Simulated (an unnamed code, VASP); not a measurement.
RuF2: VASP beside the unnamed code

```
Ru F
1.0
     3.22712    0.00000    0.00000
    -1.61356    2.79477    0.00000
     0.00000    0.00000   28.41758
Ru F
1 2
Direct
  0.00000 0.00000 0.31671
  0.33333 0.66667 0.35164
  0.66667 0.33333 0.28177
```

Alike in both runs: task single point; functional PBE; k mesh 12 × 12 × 1; occupations fermi-dirac, width 0.02 eV; no spin polarisation.

```csv
,VASP,unnamed code
version,VASP 6.6.1,unnamed code
potentials or method,"VASP PAW PBE potentials, release 64 (Ru_pv, F)","plane waves, PAW"
plane-wave cutoff (eV),520,420
valence electrons in the cell,28,30
```

```tsv
	VASP	unnamed code	unnamed code less VASP
gap on the k mesh at the Fermi level (eV)	0.87	0.87	+0.008
rms of the force components (eV/Å)	0.086	0.072	-0.0141
```

Atom by atom the forces differ by 0.014 eV/Å (rms over components). With one functional, cell and mesh, what is left measures potentials, basis and numerics. VASP's potentials hold 28 valence electrons a cell and the unnamed code's 30, so a difference there can come from the potentials and not from the codes.

Run times:

- unnamed code: 3.2 s of wall time on 2 threads of an AMD EPYC 7R13 (Zen 3), started by `dft run input.yaml --threads 2 --pin off --max-ram 18432MiB --backend cpu --events-out ev --progress --plain --runs-dir out`.

Each time is that of a single run on a shared host, so it is rough. A run may also have computed things that aren't shown. The unnamed code was a development build.
